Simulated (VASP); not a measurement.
# B17N17Cl (a cell with a defect) in VASP: a series of runs

Runs on B17N17Cl (a cell with a defect). Level: PBE. Tasks: single point.

Everything below comes from runs of VASP 6.6.1. Logs are shortened: lines on timing, memory, paths and dates and some standing lists are left out, and cuts for length are marked.

## (1) The cell of the first run

The cell holds a defect, 35 atoms: a = 7.465 Å, b = 7.465 Å, c = 6.495 Å, α = 90.00°, β = 90.00°, γ = 120.00°.

## (2) Single point, PBE

Contents of INCAR:

```
ALGO = Normal ; EDIFF = 1E-6
ENCUT = 520 ; GGA = PE
GGA_COMPAT = F ; ISIF = 2
ISMEAR = -1 ; LASPH = T
LCHARG = F ; LREAL = Auto
LWAVE = F ; NBANDS = 94
NELECT = 142.0 ; NELM = 120
PREC = Accurate ; SIGMA = 0.01
```

Contents of KPOINTS:

```
k-points
0
Gamma
  1 1 1
```

Contents of POSCAR:

```
B17N17Cl
1.0
    7.4650312844      0.0000000000      0.0000000000
   -3.7325156422      6.4649067324      0.0000000000
    0.0000000000      0.0000000000      6.4954828762
B N Cl
17 17 1
Direct
    0.1625799616      0.1770002907      0.2318864799
    0.1426287597      0.1464807234      0.7345040413
    0.1631469715      0.5108710235      0.2465565173
    0.1688638925      0.4907298842      0.7790713993
    0.1628405682      0.8436672314      0.2414473880
    0.1646838888      0.8228128304      0.7573553462
    0.4968758954      0.1772877228      0.2294801975
    0.5112760014      0.1477679793      0.7321467823
    0.4972536685      0.5119677639      0.2322521123
    0.4965911526      0.8437033611      0.2494534009
    0.5031454963      0.8250495511      0.7776881593
    0.8298370020      0.1774187219      0.2490899088
    0.8324891317      0.1583741328      0.7749311701
    0.8300662825      0.5111268598      0.2434534466
    0.8286415439      0.4911760988      0.7734439382
    0.8295453284      0.8436394962      0.2490304127
    0.8283015057      0.8236954104      0.7751162260
    0.0537034852      0.2688976969      0.7704354547
    0.2735916918      0.0662896652      0.2236671727
    0.0558683657      0.6032892225      0.7719170454
    0.2738500868      0.4000122470      0.2347654469
    0.0526357604      0.9329870897      0.7543809187
    0.2737152129      0.7333411094      0.2498692426
    0.6069569726      0.0667737258      0.2470180748
    0.3850232937      0.6124847305      0.8017308153
    0.6074702323      0.4002638020      0.2293922259
    0.3877194316      0.9337575321      0.7538299036
    0.6072158248      0.7333707771      0.2493921696
    0.7233813518      0.2689334141      0.7640017136
    0.9407186362      0.0667549553      0.2483990422
    0.7318862714      0.6107194756      0.7821316079
    0.9405339979      0.4000793171      0.2480420040
    0.7235569355      0.9394766288      0.7768168589
    0.9407184237      0.7335454806      0.2477899466
    0.3987379538      0.2933535308      0.6327194145
```

Potentials or basis: VASP PAW PBE potentials, release 64 (B, N, Cl).

Command:

```
$ cat potpaw_PBE.64/B/POTCAR potpaw_PBE.64/N/POTCAR potpaw_PBE.64/Cl/POTCAR > POTCAR
$ mpirun -np 1 vasp_gam > vasp.out
```

OUTCAR:

```text
EDIFF = 1E-6
   ENCUT = 520
   GGA = PE
   ISIF = 2
   ISMEAR = -1
   LASPH = T
   LREAL = Auto
   NELECT = 142.0
   NELM = 120
   PREC = Accurate

 ion  position               nearest neighbor table
   1  0.163  0.177  0.232-  19 1.43  30 1.44  21 1.44
   2  0.143  0.146  0.735-  18 1.39  22 1.39  35 1.79
   3  0.163  0.511  0.247-  21 1.43  23 1.44  32 1.44
   4  0.169  0.491  0.779-  25 1.41  18 1.44  20 1.46
   5  0.163  0.844  0.241-  23 1.43  34 1.44  19 1.44
   6  0.165  0.823  0.757-  20 1.42  22 1.44  27 1.44
[... 16 lines left out ...]
  23  0.274  0.733  0.250-   5 1.43   3 1.44  10 1.44
  24  0.607  0.067  0.247-   7 1.43  12 1.44  10 1.44
  25  0.385  0.612  0.802-  11 1.39   4 1.41
  26  0.607  0.400  0.229-   9 1.43   7 1.44  14 1.44
  27  0.388  0.934  0.754-   8 1.40   6 1.44  11 1.46
  28  0.607  0.733  0.249-  10 1.43   9 1.44  16 1.44
  29  0.723  0.269  0.764-   8 1.39  13 1.42  15 1.44
  30  0.941  0.067  0.248-  12 1.43   1 1.44  16 1.44
  31  0.732  0.611  0.782-  17 1.38  15 1.40
  32  0.941  0.400  0.248-  14 1.43   3 1.44  12 1.44
  33  0.724  0.939  0.777-  13 1.42  11 1.43  17 1.43
  34  0.941  0.734  0.248-  16 1.43   5 1.44  14 1.44
  35  0.399  0.293  0.633-   2 1.79   8 1.79

  LATTYP: Found a hexagonal cell.
 ALAT       =     7.4650312844
 C/A-ratio  =     0.8701213202

  Lattice vectors:

 A1 = (   7.4650312844,   0.0000000000,   0.0000000000)
 A2 = (  -3.7325156422,   6.4649067324,   0.0000000000)
 A3 = (   0.0000000000,   0.0000000000,   6.4954828762)

Analysis of symmetry for initial positions (statically):
=====================================================================
 Subroutine PRICEL returns:
 Original cell was already a primitive cell.

 Routine SETGRP: Setting up the symmetry group for a
 hexagonal supercell.

 Subroutine GETGRP returns: Found  1 space group operations
 (whereof  1 operations were pure point group operations)
 out of a pool of 24 trial point group operations.

The static configuration has the point symmetry C_1 .

Analysis of symmetry for dynamics (positions and initial velocities):
=====================================================================
 Subroutine PRICEL returns:
 Original cell was already a primitive cell.

 Routine SETGRP: Setting up the symmetry group for a
 hexagonal supercell.

 Subroutine GETGRP returns: Found  1 space group operations
 (whereof  1 operations were pure point group operations)
 out of a pool of 24 trial point group operations.

The dynamic configuration has the point symmetry C_1 .

 Subroutine INISYM returns: Found  1 space group operations
 (whereof  1 operations are pure point group operations),
 and found     1 'primitive' translations

----------------------------------------------------------------------------------------

                                     Primitive cell

  volume of cell :     313.4768

  direct lattice vectors                    reciprocal lattice vectors
     7.465031284  0.000000000  0.000000000     0.133957911  0.077340636  0.000000000
    -3.732515642  6.464906732  0.000000000     0.000000000  0.154681273  0.000000000
     0.000000000  0.000000000  6.495482876     0.000000000  0.000000000  0.153953142

  length of vectors
     7.465031284  7.465031284  6.495482876     0.154681273  0.154681273  0.153953142

  position of ions in fractional coordinates (direct lattice)
     0.162579962  0.177000291  0.231886480
     0.142628760  0.146480723  0.734504041
     0.163146971  0.510871024  0.246556517
     0.168863892  0.490729884  0.779071399
     0.162840568  0.843667231  0.241447388
     0.164683889  0.822812830  0.757355346
[... 27 lines left out ...]
     0.940718424  0.733545481  0.247789947
     0.398737954  0.293353531  0.632719415

  ion indices of the primitive-cell ions
   primitive index   ion index
                 1           1
                 2           2
                 3           3
                 4           4
                 5           5
                 6           6
[... 27 lines left out ...]
                34          34
                35          35

----------------------------------------------------------------------------------------

 KPOINTS: k-points

Automatic generation of k-mesh.
 Grid dimensions read from file:
 generate k-points for:    1    1    1

 Generating k-lattice:

  Cartesian coordinates                     Fractional coordinates (reciprocal lattice)
     0.133957911  0.077340636  0.000000000     1.000000000 -0.000000000  0.000000000
     0.000000000  0.154681273  0.000000000     0.000000000  1.000000000  0.000000000
     0.000000000  0.000000000  0.153953142     0.000000000  0.000000000  1.000000000

  Length of vectors
     0.154681273  0.154681273  0.153953142

  Shift w.r.t. Gamma in fractional coordinates (k-lattice)
     0.000000000  0.000000000  0.000000000

 Subroutine IBZKPT returns following result:
 ===========================================

 Found      1 irreducible k-points:

 Following reciprocal coordinates:
            Coordinates               Weight
  0.000000  0.000000  0.000000      1.000000
   k-points           NKPTS =      1   k-points in BZ     NKDIM =      1   number of bands    NBANDS=     94
   number of dos      NEDOS =    301   number of ions     NIONS =     35
   total plane-waves  NPLWV = 150528
   dimension x,y,z NGX =    56 NGY =   56 NGZ =   48
   dimension x,y,z NGXF=   112 NGYF=  112 NGZF=   96
   ions per type =              17  17   1
   NGX,Y,Z   is equivalent  to a cutoff of  12.47, 12.47, 12.29 a.u.
   NGXF,Y,Z  is equivalent  to a cutoff of  24.94, 24.94, 24.57 a.u.
 SYSTEM =  unknown system
   PREC   = accura    normal or accurate (medium, high low for compatibility)
   ISTART =      0    job   : 0-new  1-cont  2-samecut
   ICHARG =      2    charge: 1-file 2-atom 10-const
   ISPIN  =      1    spin polarized calculation?
   LNONCOLLINEAR =      F non collinear calculations
   LSORBIT =      F    spin-orbit coupling
   LASPH  =      T    aspherical Exc in radial PAW
   ENCUT  =  520.0 eV  38.22 Ry    6.18 a.u.  13.88 13.88 12.08*2*pi/ulx,y,z
   NELM   =    120;   NELMIN=  2; NELMDL= -5     # of ELM steps
   EDIFF  = 0.1E-05   stopping-criterion for ELM
   LREAL  =      T    real-space projection
   EDIFFG = 0.1E-04   stopping-criterion for IOM
   NSW    =      0    number of steps for IOM
   IBRION =     -1    ionic relax: 0-MD 1-quasi-New 2-CG
   NFREE  =      0    steps in history (QN), initial steepest desc. (CG)
   ISIF   =      2    stress and relaxation
   ISYM   =      2    0-nonsym 1-usesym 2-fastsym
   POTIM  = 0.5000    time-step for ionic-motion
   TEBEG  =    0.0;   TEEND  =   0.0 temperature during run
   PSTRESS=    0.0 pullay stress
   NELECT =     142.0000    total number of electrons
   NUPDOWN=      -1.0000    fix difference up-down
   EMIN   =  10.00;   EMAX   =-10.00  energy-range for DOS
   EFERMI =   0.00;   METHOD = LEGACY
   ISMEAR =    -1;   SIGMA  =   0.01  broadening in eV -4-tet -1-fermi 0-gaus
   EFERMI_NEDOS =   21; number of points for ismear=-14 and -15
   IALGO  =     38    algorithm
   IMIX   =      4    mixing-type and parameters
     AMIX     =   0.40;   BMIX     =  1.00
     AMIX_MAG =   1.60;   BMIX_MAG =  1.00
  volume/ion in A,a.u.               =       8.96        60.44
  Fermi-wavevector in a.u.,A,eV,Ry     =   1.257291  2.375936 21.507829  1.580781
  Thomas-Fermi vector in A             =   2.390957
   LORBIT       =      0    0 simple, 1 ext, 2 COOP (PROOUT), +10 PAW based schemes
   GGA     = PE    functional components
   LHFCALC =     F    Hartree Fock is set to
   AEXX    =    0.0000 exact exchange contribution
   IVDW    =     0    specifies the selected vdW correction
   LEPSILON=     F    determine dielectric tensor
   LRPA    =     F    only Hartree local field effects (RPA)
 non-spin polarized calculation
  energy-cutoff  :      520.00
  volume of cell :      313.48
 maximum number of plane-waves:      4207
 NGX is ok and might be reduce to    54

 number of electron     142.0000001 magnetization

 Free energy of the ion-electron system (eV)
  ---------------------------------------------------
  ext. energy  EPLUGINS =         0.00000000
  ---------------------------------------------------
  free energy    TOTEN  =      -294.43568151 eV

  energy without entropy =     -294.43564626  energy(sigma->0) =     -294.43566389

 E-fermi :   3.1463     XC(G=0): -10.1964

 val. band max:        3.0526097690   @ k =   0.0000   0.0000   0.0000
 cond. band min:       3.2400774148   @ k =   0.0000   0.0000   0.0000
 fundamental gap:      0.1874676458
 Fermi energy:         3.1463436455

 k-point     1 :       0.0000    0.0000    0.0000
  band No.  band energies     occupation
      1     -15.7834      2.00000
      2     -14.6596      2.00000
      3     -14.5180      2.00000
      4     -13.8912      2.00000
      5     -13.8137      2.00000
      6     -13.5374      2.00000
[... 75 lines left out ...]
     82       9.5104      0.00000
     83       9.7284      0.00000
 [bands above 83 left out]

------------------------ aborting loop because EDIFF is reached ----------------------------------------

  FORCE on cell =-STRESS in cart. coord.  units (eV):
  Direction    XX          YY          ZZ          XY          YZ          ZX
  --------------------------------------------------------------------------------------
  -------------------------------------------------------------------------------------
  Total       13.9126037     21.5534531     11.1273174     -0.2280892      0.1892915      0.0892511
  in kB       71.1072134    110.1595376     56.8716360     -1.1657624      0.9674676      0.4561619
  external PRESSURE =      79.3794623 kB  Pullay stress =       0.0000000 kB

 VOLUME and BASIS-vectors are now :
 -----------------------------------------------------------------------------
  energy-cutoff  :      520.00
  volume of cell :      313.48
      direct lattice vectors                 reciprocal lattice vectors
     7.465031284  0.000000000  0.000000000     0.133957911  0.077340636  0.000000000
    -3.732515642  6.464906732  0.000000000     0.000000000  0.154681273  0.000000000
     0.000000000  0.000000000  6.495482876     0.000000000  0.000000000  0.153953142

 POSITION                                       TOTAL-FORCE (eV/Angst)
 -----------------------------------------------------------------------------------
      0.55301      1.14429      1.50621        -0.073548      0.167982      0.010878
      0.51799      0.94698      4.77096        -0.274717     -0.227707      0.269565
     -0.68894      3.30273      1.60150        -0.165775      0.110921      0.025902
     -0.57108      3.17252      5.06044         0.479003     -0.627625      0.100938
     -1.93339      5.45423      1.56832        -0.212126      0.241148     -0.034894
     -1.84179      5.31941      4.91939         0.176452     -0.177537      0.055531
[... 27 lines left out ...]
      4.28452      4.74230      1.60952         0.198782     -0.158277      0.035443
      1.88164      1.89650      4.10982         0.020217      0.033227     -0.634373
 -----------------------------------------------------------------------------------
    total drift:                                0.001267     -0.000179      0.007269

  FREE ENERGIE OF THE ION-ELECTRON SYSTEM (eV)
  ---------------------------------------------------
  free  energy   TOTEN  =      -294.4356815123 eV

  energy  without entropy=     -294.4356462637  energy(sigma->0) =     -294.43566389
```

It took 3.4 min on 1 thread of Intel Xeon 8481C, shared host; peak memory 0.36 GiB.

Results:

```
Free energy   : -294.4357 eV
Largest force : 0.954 eV/Å
```

Forces in eV/Å, atoms in the order of the input:
```
B   -0.074  0.168  0.011
B   -0.275 -0.228  0.270
B   -0.166  0.111  0.026
B    0.479 -0.628  0.101
B   -0.212  0.241 -0.035
B    0.176 -0.178  0.056
B   -0.306  0.011 -0.006
B    0.236 -0.461  0.132
B   -0.332  0.158  0.069
B   -0.209  0.081  0.080
B    0.313 -0.476  0.183
B   -0.269  0.225  0.046
B    0.217 -0.444 -0.049
B   -0.093  0.147  0.014
B   -0.162 -0.780  0.000
B   -0.243  0.083  0.068
B   -0.490 -0.200 -0.038
N    0.200  0.284 -0.152
N    0.229 -0.142 -0.126
N   -0.247  0.821  0.033
N    0.269 -0.138 -0.014
N    0.635  0.519 -0.215
N    0.271 -0.123  0.022
N    0.230 -0.114  0.039
N   -0.204  0.307 -0.016
N    0.185 -0.157 -0.071
N   -0.684  0.634 -0.201
N    0.229 -0.144  0.044
N   -0.453  0.518 -0.012
N    0.221 -0.177  0.042
N    0.203  0.183  0.316
N    0.135 -0.194  0.051
N   -0.030  0.217 -0.067
N    0.199 -0.158  0.035
Cl   0.020  0.033 -0.634
```

Levels at points of the mesh, in eV from the Fermi level:
| k point | band 69 | band 70 | band 71 | band 72 | band 73 | band 74 |
| --- | --- | --- | --- | --- | --- | --- |
| (0.00, 0.00, 0.00) | -0.68 | -0.21 | -0.09 | 0.09 | 2.95 | 3.30 |

Caveat: the k points lie up to 0.97 Å⁻¹ apart, too coarse for converged energies, forces and pressures; the cell carries a net charge on a neutralising background, which shifts energy and pressure; the cell is charged against a uniform background, so pressure and absolute levels hang on convention.

## (3) Single point, PBE, collinear spin

Contents of INCAR:

```
PREC     = Accurate       # precision mode
ENCUT    = 520            # plane-wave cutoff, eV
EDIFF    = 1E-6           # SCF threshold, eV
ISMEAR   = -1             # smearing method
SIGMA    = 0.01           # smearing width, eV
LREAL    = Auto         
LASPH    = T              # aspherical terms in the spheres
NELM     = 200            # most SCF steps
ALGO     = Normal         # electronic algorithm
ISIF     = 2              # what is computed and relaxed
LWAVE    = F              # write WAVECAR
LCHARG   = F              # write CHGCAR
ISPIN    = 2              # spin polarisation
MAGMOM   = 0 0 0 0.01 0 0 0 0 0 0 0 0 0 0 0.01 0 0 0 0 0.05 0 0.02 0 0 0.26 0 0.02 0 0 0 0.24 0 0.01 0 0.01 # initial moments
LORBIT   = 11             # projections on sites
NUPDOWN  = 1.0            # fixed moment
GGA      = PE             # functional
NBANDS   = 98             # bands
GGA_COMPAT= F
```

Contents of KPOINTS:

```
Automatic mesh
0
Gamma
  1 1 1
```

Contents of POSCAR:

```
B17N17Cl
1.0
    7.4650312844      0.0000000000      0.0000000000
   -3.7325156422      6.4649067324      0.0000000000
    0.0000000000      0.0000000000      6.4954828762
B N Cl
17 17 1
Direct
    0.1158306736      0.2254562525      0.2424860401
    0.1944026896      0.0980410735      0.7350555619
    0.1157010678      0.5582211841      0.2507211529
    0.2234499636      0.4465494793      0.7727476874
    0.1153939670      0.8915248716      0.2407874369
    0.2178911101      0.7751354495      0.7538088977
    0.4496144019      0.2259889866      0.2268664631
    0.5650246369      0.0998575427      0.7346720114
    0.4494824947      0.5585500836      0.2416220571
    0.4493029621      0.8915916979      0.2422245734
    0.5531875068      0.7736208279      0.7767573934
    0.7827242125      0.2254651068      0.2429868511
    0.8844959730      0.1086381674      0.7709956028
    0.7822263130      0.5585852357      0.2410524093
    0.8837935334      0.4475163620      0.7693073579
    0.7823463018      0.8915628942      0.2480692117
    0.8798959386      0.7713476301      0.7720154983
    0.1057774926      0.2212402529      0.7650274781
    0.2264300889      0.1144458648      0.2296135124
    0.1091829745      0.5552624625      0.7626993491
    0.2265112480      0.4474857749      0.2501882999
    0.1054410354      0.8848624298      0.7514351791
    0.2266283072      0.7811372329      0.2457885621
    0.5599989099      0.1144099499      0.2311989179
    0.4382278386      0.5608724492      0.7947846911
    0.5600241931      0.4479026143      0.2338498031
    0.4414108466      0.8864854283      0.7552708365
    0.5600129098      0.7812815877      0.2497009598
    0.7776150385      0.2216202831      0.7622379912
    0.8932452414      0.1145071284      0.2487018288
    0.7810559109      0.5589804295      0.7826595553
    0.8931068948      0.4476595865      0.2483301321
    0.7755561737      0.8893730571      0.7740777488
    0.8933850106      0.7813325992      0.2475187290
    0.4542812278      0.2492721629      0.6476594026
```

Potentials or basis: VASP PAW PBE potentials, release 64 (B, N, Cl).

Command:

```
$ cat potpaw_PBE.64/B/POTCAR potpaw_PBE.64/N/POTCAR potpaw_PBE.64/Cl/POTCAR > POTCAR
$ mpirun -np 1 vasp_gam > vasp.out
```

Wall time 2.9 min (1 thread of Intel Xeon (Emerald Rapids), shared host); peak memory 0.48 GiB.

The run converged. Its results:

| Item | Value |
| --- | --- |
| Free energy | -291.2845 eV |
| Pressure | 12.8 GPa |
| Largest force | 0.770 eV/Å |
| Net moment | 1.00 μB per cell |
| Site moments | B -0.00, +0.00, +0.01, -0.01 (each value once); N +0.00, +0.06, -0.00, +0.02, +0.34, +0.01, +0.32 (each value once); Cl +0.01 μB |
| Valence electrons inside the program's atomic spheres | B 2.21, 2.20, 2.19, 2.25, 2.26 (each value once); N 4.07, 4.05, 4.03, 4.06, 3.91, 3.92 (each value once); Cl 5.24 |

Forces on the atoms (eV/Å):
```
B   -0.181  0.107 -0.008
B   -0.056 -0.015  0.056
B   -0.159  0.055  0.026
B    0.551 -0.359  0.134
B   -0.119  0.134 -0.037
B    0.242 -0.144  0.023
B   -0.186  0.117  0.110
B    0.153 -0.191  0.092
B   -0.151  0.062 -0.023
B   -0.199  0.095 -0.028
B    0.277 -0.450  0.151
B   -0.151  0.113 -0.031
B    0.227 -0.235 -0.001
B   -0.206  0.065 -0.024
B   -0.013 -0.536  0.003
B   -0.183  0.093 -0.001
B   -0.214 -0.096  0.108
N    0.065  0.138 -0.011
N    0.169 -0.135 -0.051
N   -0.401  0.533  0.008
N    0.114 -0.114  0.012
N    0.319  0.361 -0.023
N    0.154 -0.027  0.043
N    0.168 -0.112 -0.011
N   -0.324  0.105  0.028
N    0.167 -0.103 -0.044
N   -0.618  0.440 -0.134
N    0.165 -0.044  0.001
N   -0.354  0.301  0.021
N    0.164 -0.044  0.033
N    0.311  0.162  0.166
N    0.215 -0.139  0.030
N   -0.070  0.169 -0.005
N    0.155 -0.068  0.008
Cl  -0.031 -0.237 -0.620
```

Stress tensor (GPa, compression positive):
```
15.15 -0.19  0.00
-0.19 14.81  0.06
 0.00  0.06  8.47
```

Caveat: the k points lie up to 0.97 Å⁻¹ apart, too coarse for converged energies, forces and pressures; the total moment is fixed, so each spin has its own Fermi level and the state may be an excited one.
